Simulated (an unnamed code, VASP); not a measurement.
**BO in VASP and in the unnamed code**

```
B O
1.0
     0.00000    3.41442    2.11596
     1.22267    0.00000    2.11596
     1.22267    3.41442    0.00000
B O
1 1
Cartesian
  1.2227 3.4144 0.0002
  1.2227 3.4144 2.8212
```

Change from the starting cell: species swapped into the BN type (Fmm2, No. 42).

Alike in both runs: task single point; functional PBE; k mesh 8 × 8 × 8; occupations gaussian, width 0.1 eV; no spin polarisation.

```csv
,VASP,unnamed code
version,VASP 6.6.1,unnamed code
potentials or method,"VASP PAW PBE potentials, release 64 (B, O)","scalar-relativistic, plane waves, PAW"
plane-wave cutoff (eV),520,420
valence electrons in the cell,9,9
```

```tsv
	VASP	unnamed code	unnamed code less VASP
gap on the k mesh at the Fermi level (eV)	none	none	-
pressure (GPa)	20.7	20.6	-0.10
traceless stress, the component that is largest in VASP (GPa)	-21.61	-21.24	+0.366
rms of the force components (eV/Å)	0.118	0.118	+0.0003
```

Atom by atom the forces differ by 0.000 eV/Å (rms over components). A gap of «none» marks a metal or a gap that the smearing closes.

The k mesh is coarse, so the values compare programs but aren't converged.

Time and hardware:

- unnamed code: 1.5 s of wall time on 1 thread of an Arm Neoverse V2, started by `dft run input.yaml --threads 1 --pin off --max-ram 2048MiB --backend cpu --events-out ev --progress --plain --runs-dir out`.

Each run was timed once on a shared host, so it is rough. A run may also have computed things that aren't shown. The unnamed code was a development build. These times show the scale of the cost.
